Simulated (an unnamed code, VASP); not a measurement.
**Li2Se: VASP beside the unnamed code**

```
Se Li
1.0
     0.01038    3.00390    3.00390
     3.00390    0.01038    3.00390
     3.00390    3.00390    0.01038
Se Li
1 2
Direct
  0.00000 0.00000 0.00000
  0.25000 0.25000 0.25000
  0.75000 0.75000 0.75000
```

Change from the starting cell: strain along [111] +0.5%.

Alike in both runs: task single point; functional HSE06; k mesh 6 × 6 × 6; no spin polarisation.

```csv
,VASP,unnamed code
version,VASP 6.6.1,unnamed code
potentials or method,"VASP PAW PBE potentials, release 64 (Se, Li_sv)","plane waves, PAW"
plane-wave cutoff (eV),650,420
occupations,"gaussian, width 0.01 eV",fixed
valence electrons in the cell,12,22
```

```csv
,VASP,unnamed code,unnamed code less VASP
gap on the k mesh at the Fermi level (eV),3.82,3.82,-0.009
pressure (GPa),-0.7,-0.5,+0.22
"traceless stress, the component that is largest in VASP (GPa)",-0.11,-0.11,0.000
```

VASP's potentials hold 12 valence electrons a cell and the unnamed code's 22, so a difference there can come from the potentials and not from the codes. The unnamed code's warnings: stress exchange threshold loose, stress scf threshold loose.

How long it took:

- unnamed code: 23 s of wall time on 4 threads (processor not recorded), started by `dft run input.yaml --threads 4 --pin off --max-ram 3686MiB --backend cpu --events-out ev --progress --plain --runs-dir out`.

Each run was timed once on a shared host, so it is rough. A run may also have computed things that aren't shown. The unnamed code was a development build.
